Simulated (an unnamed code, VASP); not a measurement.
**SnSe: VASP beside the unnamed code**

```
CELL_PARAMETERS angstrom
2.08761 -5.66949 0.00000
2.08761 5.66949 0.00000
0.00000 0.00000 4.60127
ATOMIC_POSITIONS crystal
Sn 0.88000 0.12000 0.25000
Sn 0.12000 0.88000 0.75000
Se 0.64400 0.35600 0.25000
Se 0.35600 0.64400 0.75000
```

Alike in both runs: task single point; functional PBE; dispersion D3(BJ); k mesh 8 × 8 × 8; occupations gaussian, width 0.05 eV; no spin polarisation.

|  | VASP | unnamed code |
| --- | --- | --- |
| version | VASP 6.6.1 | unnamed code |
| potentials or method | VASP PAW PBE potentials, release 64 (Sn_d, Se) | scalar-relativistic, plane waves, PAW |
| plane-wave cutoff (eV) | 520 | 420 |
| valence electrons in the cell | 40 | 60 |

|  | VASP | unnamed code | unnamed code less VASP |
| --- | --- | --- | --- |
| gap on the k mesh at the Fermi level (eV) | 0.52 | 0.53 | +0.005 |
| least direct gap on the mesh (eV) | 0.73 | 0.73 | +0.002 |
| pressure (GPa) | -2.0 | -2.1 | -0.01 |
| traceless stress, the component that is largest in VASP (GPa) | 3.78 | 3.74 | -0.037 |
| rms of the force components (eV/Å) | 0.128 | 0.123 | -0.0048 |

Atom by atom the forces differ by 0.008 eV/Å (rms over components). VASP's potentials hold 40 valence electrons a cell and the unnamed code's 60, so a difference there can come from the potentials and not from the codes.

Time and hardware:

|  | VASP | unnamed code |
| --- | --- | --- |
| wall time | not given | 16 s |
| run on | 1 core | 1 thread |
| processor | Intel Xeon 8259CL | not recorded |
| launch command | `mpirun -np 1 vasp_std > vasp.out` | `dft run input.yaml --threads 1 --pin off --max-ram 1228MiB --backend cpu --events-out ev --progress --plain --runs-dir out` |

Each run was timed once on a shared host, so it is rough. A run may also have computed things that aren't shown. The unnamed code was a development build.
